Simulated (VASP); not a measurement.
# H13C3S2 in VASP: relaxation of the atoms with PBE+D3(BJ)

Aim: the relaxation of the atoms of H13C3S2 with PBE+D3(BJ).

All numbers are computed with VASP 6.6.1; they aren't measurements. Logs are shortened: lines on timing, memory, paths and dates and some standing lists are left out, and cuts for length are marked.

## Step 1: The cell of the first run

The cell holds a disordered packing, 36 atoms: a = 8.754 Å, b = 8.754 Å, c = 8.754 Å, α = 90.00°, β = 90.00°, γ = 90.00°.

## Step 2: Relaxation of the atoms, PBE+D3(BJ)

INCAR

```
  PREC = Accurate
  ENCUT = 520
  EDIFF = 1E-6
  ISMEAR = -1
  SIGMA = 0.05
  LREAL = Auto
  LASPH = T
  NELM = 60
  ALGO = Normal
  ISIF = 2
  LWAVE = F
  LCHARG = F
  GGA = PE
  IVDW = 12
  IBRION = 2
  NSW = 35
  EDIFFG = -0.3
```

KPOINTS

```
regular mesh
0
Gamma
  1 1 1
```

POSCAR

```
H13C3S2
1.0
    8.7538210000      0.0000000000      0.0000000000
    0.0000000000      8.7538210000      0.0000000000
    0.0000000000      0.0000000000      8.7538210000
C H S
6 26 4
Direct
    0.7411156000     -0.0039498000      0.1793085000
    0.6230160000      0.1222842000      0.1582542000
    0.3955497000      0.5445555000      0.9684982000
    0.5524938000      0.5169670000      0.8982612000
    0.6815771000      0.1758925000      0.6075472000
    0.7882164000      0.0587578000      0.5352053000
    0.7734718000     -0.0159190000      0.2992893000
    0.6967747000     -0.1141105000      0.1407842000
    0.8449091000      0.0200475000      0.1142191000
    0.5906598000      0.1342534000      0.0382734000
    0.5192225000      0.0982869000      0.2233436000
    0.6673569000      0.2324449000      0.1967785000
    0.3328482000      0.6324117000      0.9057654000
    0.3266029000      0.4404870000      0.9671967000
    0.4051919000      0.5822146000      1.0871339000
    0.6151953000      0.4291108000      0.9609940000
    0.5428516000      0.4793079000      0.7796255000
    0.6214406000      0.6210355000      0.8995627000
    0.5980797000      0.2180341000      0.5248559000
    0.6185457000      0.1264586000      0.7033018000
    0.7452061000      0.2742435000      0.6507217000
    0.8717137000      0.0166162000      0.6178966000
    0.7245874000     -0.0395932000      0.4920308000
    0.8512478000      0.1081917000      0.4394507000
    0.1175858000      0.1275794000      0.6917440000
    0.0989939000     -0.0914929000      0.7265184000
    0.0614991000      0.5551692000      0.9429714000
    0.0839792000      0.3337373000      0.9461553000
    0.2554562000      0.1161940000      0.1881339000
    0.1508154000     -0.0427679000      0.0726827000
    0.9918905000      0.5113574000      0.5904471000
    0.9684238000      0.2900117000      0.5921674000
    0.1157471000      0.0338464000      0.8126747000
    0.0568088000      0.4443284000      1.0483555000
    0.1432623000      0.0154130000      0.2140030000
    0.9888309000      0.4005783000      0.6959559000
```

Potentials or basis: VASP PAW PBE potentials, release 64 (C, H, S).

Started as:

```
> cat potpaw_PBE.64/C/POTCAR potpaw_PBE.64/H/POTCAR potpaw_PBE.64/S/POTCAR > POTCAR
> mpirun -np 1 vasp_gam > vasp.out
```

OUTCAR:

```text
PREC = Accurate
   ENCUT = 520
   EDIFF = 1E-6
   ISMEAR = -1
   LREAL = Auto
   LASPH = T
   NELM = 60
   ISIF = 2
   GGA = PE
   IVDW = 12
   IBRION = 2
   NSW = 35
   EDIFFG = -0.3
 IVDW          = 12

 ion  position               nearest neighbor table
   1  0.741  0.996  0.179-   7 1.09   9 1.09   8 1.09   2 1.52
   2  0.623  0.122  0.158-  10 1.09  11 1.09  12 1.09   1 1.52
   3  0.396  0.545  0.968-  13 1.09  14 1.09  15 1.09   4 1.52
   4  0.552  0.517  0.898-  16 1.09  18 1.09  17 1.09   3 1.52
   5  0.682  0.176  0.608-  19 1.09  21 1.09  20 1.09   6 1.52
   6  0.788  0.059  0.535-  22 1.09  23 1.09  24 1.09   5 1.52
   7  0.773  0.984  0.299-   1 1.09
   8  0.697  0.886  0.141-   1 1.09
   9  0.845  0.020  0.114-   1 1.09
  10  0.591  0.134  0.038-   2 1.09
  11  0.519  0.098  0.223-   2 1.09
  12  0.667  0.232  0.197-   2 1.09
[... 18 lines left out ...]
  31  0.992  0.511  0.590-  36 1.34
  32  0.968  0.290  0.592-  36 1.34
  33  0.116  0.034  0.813-  25 1.34  26 1.34
  34  0.057  0.444  0.048-  27 1.34  28 1.34
  35  0.143  0.015  0.214-  29 1.34  30 1.34
  36  0.989  0.401  0.696-  32 1.34  31 1.34

  LATTYP: Found a simple cubic cell.
 ALAT       =     8.7538210000

  Lattice vectors:

 A1 = (   8.7538210000,   0.0000000000,   0.0000000000)
 A2 = (   0.0000000000,   8.7538210000,   0.0000000000)
 A3 = (   0.0000000000,   0.0000000000,   8.7538210000)

Analysis of symmetry for initial positions (statically):
=====================================================================
 Subroutine PRICEL returns:
 Original cell was already a primitive cell.

 Routine SETGRP: Setting up the symmetry group for a
 simple cubic supercell.

 Subroutine GETGRP returns: Found  1 space group operations
 (whereof  1 operations were pure point group operations)
 out of a pool of 48 trial point group operations.

The static configuration has the point symmetry C_1 .

Analysis of symmetry for dynamics (positions and initial velocities):
=====================================================================
 Subroutine PRICEL returns:
 Original cell was already a primitive cell.

 Routine SETGRP: Setting up the symmetry group for a
 simple cubic supercell.

 Subroutine GETGRP returns: Found  1 space group operations
 (whereof  1 operations were pure point group operations)
 out of a pool of 48 trial point group operations.

The dynamic configuration has the point symmetry C_1 .

 Subroutine INISYM returns: Found  1 space group operations
 (whereof  1 operations are pure point group operations),
 and found     1 'primitive' translations

----------------------------------------------------------------------------------------

                                     Primitive cell

  volume of cell :     670.7999

  direct lattice vectors                    reciprocal lattice vectors
     8.753821000  0.000000000  0.000000000     0.114235829  0.000000000  0.000000000
     0.000000000  8.753821000  0.000000000     0.000000000  0.114235829  0.000000000
     0.000000000  0.000000000  8.753821000     0.000000000  0.000000000  0.114235829

  length of vectors
     8.753821000  8.753821000  8.753821000     0.114235829  0.114235829  0.114235829

  position of ions in fractional coordinates (direct lattice)
     0.741115600  0.996050200  0.179308500
     0.623016000  0.122284200  0.158254200
     0.395549700  0.544555500  0.968498200
     0.552493800  0.516967000  0.898261200
     0.681577100  0.175892500  0.607547200
     0.788216400  0.058757800  0.535205300
[... 28 lines left out ...]
     0.143262300  0.015413000  0.214003000
     0.988830900  0.400578300  0.695955900

  ion indices of the primitive-cell ions
   primitive index   ion index
                 1           1
                 2           2
                 3           3
                 4           4
                 5           5
                 6           6
[... 28 lines left out ...]
                35          35
                36          36

----------------------------------------------------------------------------------------

 KPOINTS: regular mesh

Automatic generation of k-mesh.
 Grid dimensions read from file:
 generate k-points for:    1    1    1

 Generating k-lattice:

  Cartesian coordinates                     Fractional coordinates (reciprocal lattice)
     0.114235829  0.000000000  0.000000000     1.000000000  0.000000000  0.000000000
     0.000000000  0.114235829  0.000000000     0.000000000  1.000000000  0.000000000
     0.000000000  0.000000000  0.114235829     0.000000000  0.000000000  1.000000000

  Length of vectors
     0.114235829  0.114235829  0.114235829

  Shift w.r.t. Gamma in fractional coordinates (k-lattice)
     0.000000000  0.000000000  0.000000000

 Subroutine IBZKPT returns following result:
 ===========================================

 Found      1 irreducible k-points:

 Following reciprocal coordinates:
            Coordinates               Weight
  0.000000  0.000000  0.000000      1.000000
   k-points           NKPTS =      1   k-points in BZ     NKDIM =      1   number of bands    NBANDS=     56
   number of dos      NEDOS =    301   number of ions     NIONS =     36
   total plane-waves  NPLWV = 343000
   dimension x,y,z NGX =    70 NGY =   70 NGZ =   70
   dimension x,y,z NGXF=   140 NGYF=  140 NGZF=  140
   ions per type =               6  26   4
   NGX,Y,Z   is equivalent  to a cutoff of  13.29, 13.29, 13.29 a.u.
   NGXF,Y,Z  is equivalent  to a cutoff of  26.59, 26.59, 26.59 a.u.
 SYSTEM =  unknown system
   PREC   = accura    normal or accurate (medium, high low for compatibility)
   ISTART =      0    job   : 0-new  1-cont  2-samecut
   ICHARG =      2    charge: 1-file 2-atom 10-const
   ISPIN  =      1    spin polarized calculation?
   LNONCOLLINEAR =      F non collinear calculations
   LSORBIT =      F    spin-orbit coupling
   LASPH  =      T    aspherical Exc in radial PAW
   ENCUT  =  520.0 eV  38.22 Ry    6.18 a.u.  16.28 16.28 16.28*2*pi/ulx,y,z
   NELM   =     60;   NELMIN=  2; NELMDL= -5     # of ELM steps
   EDIFF  = 0.1E-05   stopping-criterion for ELM
   LREAL  =      T    real-space projection
   EDIFFG = -.3E+00   stopping-criterion for IOM
   NSW    =     35    number of steps for IOM
   IBRION =      2    ionic relax: 0-MD 1-quasi-New 2-CG
   NFREE  =      1    steps in history (QN), initial steepest desc. (CG)
   ISIF   =      2    stress and relaxation
   ISYM   =      2    0-nonsym 1-usesym 2-fastsym
   POTIM  = 0.5000    time-step for ionic-motion
   TEBEG  =    0.0;   TEEND  =   0.0 temperature during run
   PSTRESS=    0.0 pullay stress
   NELECT =      74.0000    total number of electrons
   NUPDOWN=      -1.0000    fix difference up-down
   EMIN   =  10.00;   EMAX   =-10.00  energy-range for DOS
   EFERMI =   0.00;   METHOD = LEGACY
   ISMEAR =    -1;   SIGMA  =   0.05  broadening in eV -4-tet -1-fermi 0-gaus
   EFERMI_NEDOS =   21; number of points for ismear=-14 and -15
   IALGO  =     38    algorithm
   IMIX   =      4    mixing-type and parameters
     AMIX     =   0.40;   BMIX     =  1.00
     AMIX_MAG =   1.60;   BMIX_MAG =  1.00
  volume/ion in A,a.u.               =      18.63       125.74
  Fermi-wavevector in a.u.,A,eV,Ry     =   0.785153  1.483724  8.387523  0.616466
  Thomas-Fermi vector in A             =   1.889431
   LORBIT       =      0    0 simple, 1 ext, 2 COOP (PROOUT), +10 PAW based schemes
   GGA     = PE    functional components
   LHFCALC =     F    Hartree Fock is set to
   AEXX    =    0.0000 exact exchange contribution
   IVDW    =    12    specifies the selected vdW correction
   LEPSILON=     F    determine dielectric tensor
   LRPA    =     F    only Hartree local field effects (RPA)
 conjugate gradient relaxation of ions
 non-spin polarized calculation
  energy-cutoff  :      520.00
  volume of cell :      670.80
 maximum number of plane-waves:      8971
 NGX is ok and might be reduce to    70
   NGX = 33   NGY = 33   NGZ = 33

--------------------------------------- Ionic step        1  -------------------------------------------

 number of electron      73.9999997 magnetization

 Free energy of the ion-electron system (eV)
  ---------------------------------------------------
  ext. energy  EPLUGINS =         0.00000000
  ---------------------------------------------------
  free energy    TOTEN  =      -165.31564368 eV

  energy without entropy =     -165.31564368  energy(sigma->0) =     -165.31564368

------------------------ aborting loop because EDIFF is reached ----------------------------------------

 Edisp (eV)   -1.23484

 E8    (eV) :    -0.3171

  FORCE on cell =-STRESS in cart. coord.  units (eV):
  Direction    XX          YY          ZZ          XY          YZ          ZX
  --------------------------------------------------------------------------------------
  -------------------------------------------------------------------------------------
  Total       4.64443     1.65715     8.65784     1.33099     0.45833     0.60445
  in kB      11.09301     3.95803    20.67888     3.17901     1.09470     1.44371
  external pressure =       11.91 kB  Pullay stress =        0.00 kB
[... 199 lines left out ...]
  FREE ENERGIE OF THE ION-ELECTRON SYSTEM (eV)
  ---------------------------------------------------
  free  energy   TOTEN  =      -166.6198338173 eV

  energy  without entropy=     -166.6198338172  energy(sigma->0) =     -166.61983382

[... ionic steps 4 to 21 ...]

--------------------------------------- Ionic step       22  -------------------------------------------

 number of electron      73.9999994 magnetization

------------------------ aborting loop because EDIFF is reached ----------------------------------------

 Edisp (eV)   -1.17135

 E8    (eV) :    -0.2920
[... 137 lines left out ...]
  energy  without entropy=     -167.5006459331  energy(sigma->0) =     -167.50064593

--------------------------------------- Ionic step       24  -------------------------------------------

 number of electron      73.9999993 magnetization

 Free energy of the ion-electron system (eV)
  ---------------------------------------------------
  ext. energy  EPLUGINS =         0.00000000
  ---------------------------------------------------
  free energy    TOTEN  =      -166.34580194 eV

  energy without entropy =     -166.34580194  energy(sigma->0) =     -166.34580194

 E-fermi :  -2.5009     XC(G=0):  -5.0887

 val. band max:       -3.7470504538   @ k =   0.0000   0.0000   0.0000
 cond. band min:       0.4182646940   @ k =   0.0000   0.0000   0.0000
 fundamental gap:      4.1653151477
 Fermi energy:        -2.5009160830

 k-point     1 :       0.0000    0.0000    0.0000
  band No.  band energies     occupation
      1     -16.4981      2.00000
      2     -16.2621      2.00000
      3     -16.2445      2.00000
      4     -16.1394      2.00000
      5     -16.1000      2.00000
      6     -16.0489      2.00000
[... 41 lines left out ...]
     48       2.8814      0.00000
     49       3.1871      0.00000
 [bands above 49 left out]

------------------------ aborting loop because EDIFF is reached ----------------------------------------

 Edisp (eV)   -1.16758

 E8    (eV) :    -0.2905

  FORCE on cell =-STRESS in cart. coord.  units (eV):
  Direction    XX          YY          ZZ          XY          YZ          ZX
  --------------------------------------------------------------------------------------
  -------------------------------------------------------------------------------------
  Total       0.05216    -0.77931     0.88826     0.17635    -0.02242     0.11727
  in kB       0.12458    -1.86135     2.12157     0.42121    -0.05355     0.28009
  external pressure =        0.13 kB  Pullay stress =        0.00 kB
[... 51 lines left out ...]
  FREE ENERGIE OF THE ION-ELECTRON SYSTEM (eV)
  ---------------------------------------------------
  free  energy   TOTEN  =      -167.5133794551 eV

  energy  without entropy=     -167.5133794550  energy(sigma->0) =     -167.51337946

 reached required accuracy - stopping structural energy minimisation
```

It took 38 min on 1 thread of Intel Xeon 8259CL, shared host; peak memory 0.76 GiB.

Results:

```yaml
Free_energy: -167.5134 eV
Energy_gained_by_relaxing: 26.7 meV/atom
Ionic_steps: 24
Pressure_after_relaxing: 0.0 GPa
Largest_force_after_relaxing: 0.280 eV/Å
Band_gap_on_the_k_mesh: 4.17 eV
Dispersion_energy_per_atom: -0.032 eV
```

Forces in eV/Å, atoms in the order of the input:
```
C    0.049 -0.046  0.255
C   -0.053 -0.005 -0.160
C   -0.172 -0.150 -0.007
C   -0.052  0.126  0.025
C   -0.036  0.006 -0.062
C    0.011 -0.105  0.009
H    0.011 -0.048 -0.117
H   -0.119 -0.053 -0.047
H    0.099  0.100 -0.102
H   -0.004  0.038  0.010
H    0.094  0.005  0.020
H   -0.062 -0.041  0.012
H    0.043  0.081 -0.073
H    0.020  0.016  0.026
H    0.094  0.019  0.076
H    0.057 -0.029 -0.042
H    0.085 -0.035 -0.008
H   -0.041 -0.008  0.019
H   -0.032  0.046  0.011
H   -0.035 -0.047  0.040
H   -0.016  0.032  0.008
H   -0.078  0.041 -0.022
H   -0.027 -0.100  0.011
H   -0.029  0.063  0.004
H    0.044  0.038 -0.018
H    0.011 -0.041 -0.044
H    0.063 -0.112 -0.073
H    0.056  0.070 -0.075
H    0.044 -0.016 -0.082
H    0.062  0.024 -0.032
H    0.067  0.029 -0.010
H   -0.008 -0.010  0.006
S    0.098  0.011  0.085
S   -0.160  0.031  0.227
S   -0.110  0.021  0.196
S    0.026  0.049 -0.069
```

The path:
| step | energy change (eV) | largest force (eV/Å) | pressure (GPa) |
| --- | --- | --- | --- |
| 1 | 0.0000 | 1.2561 | 1.19 |
| 2 | -0.0493 | 1.1220 | 0.38 |
| 3 | -0.0694 | 0.6133 | 0.65 |
| 4 | -0.1586 | 0.6982 | 0.45 |
| 5 | -0.2042 | 0.8775 | 0.18 |
| 6 | -0.2578 | 0.7032 | 0.20 |
| 7 | -0.3481 | 0.4889 | 0.27 |
| 8 | -0.3553 | 0.6201 | 0.30 |
| 9 | -0.4113 | 0.5244 | 0.32 |
| 10 | -0.4838 | 1.4361 | 0.39 |
| 11 | -0.5248 | 1.2545 | 0.39 |
| 12 | -0.6160 | 0.6938 | 0.41 |
| 13 | -0.6514 | 1.2316 | 0.42 |
| 14 | -0.6617 | 0.9038 | 0.42 |
| 15 | -0.7061 | 0.6625 | 0.38 |
| 16 | -0.7794 | 0.9688 | 0.25 |
| 17 | -0.7851 | 1.2158 | 0.20 |
| 18 | -0.8355 | 0.4129 | 0.03 |
| 19 | -0.8533 | 0.8841 | -0.15 |
| 20 | -0.8913 | 0.7024 | -0.27 |
| 21 | -0.9112 | 0.5658 | -0.44 |
| 22 | -0.9434 | 0.3613 | -0.28 |
| 23 | -0.9502 | 0.5338 | -0.17 |
| 24 | -0.9629 | 0.2795 | 0.01 |

Final structure:
```
C H S
1.0
     8.75382    0.00000    0.00000
     0.00000    8.75382    0.00000
     0.00000    0.00000    8.75382
C H S
6 26 4
Direct
  0.73356 0.98713 0.14439
  0.61852 0.11797 0.14822
  0.41111 0.54693 0.96525
  0.56860 0.52089 0.89500
  0.65893 0.17121 0.61836
  0.78163 0.06275 0.55925
  0.77294 0.96048 0.26066
  0.68542 0.88220 0.09582
  0.83483 0.01645 0.07695
  0.57594 0.14399 0.03291
  0.51890 0.08890 0.21947
  0.67048 0.22304 0.19372
  0.34418 0.63264 0.90247
  0.34398 0.44056 0.96271
  0.41589 0.58425 0.08475
  0.63180 0.43311 0.95822
  0.55731 0.48350 0.77578
  0.63889 0.62517 0.89541
  0.58034 0.20405 0.52616
  0.59090 0.11762 0.70895
  0.70894 0.27584 0.66568
  0.86055 0.02799 0.65050
  0.73040 0.95891 0.51135
  0.85034 0.11330 0.46679
  0.15122 0.11840 0.68058
  0.10421 0.90377 0.71247
  0.05408 0.55568 0.00931
  0.07174 0.33107 0.02395
  0.27689 0.11798 0.19510
  0.15270 0.95283 0.11158
  0.00504 0.52926 0.53571
  0.97037 0.31249 0.53798
  0.13211 0.02570 0.80182
  0.99015 0.44245 0.09170
  0.16704 0.02363 0.24717
  0.00123 0.41983 0.64399
```

Caveat: the k points lie up to 0.72 Å⁻¹ apart; the relaxation stopped at a loose force limit of 0.3 eV/Å, so its end isn't a converged minimum.
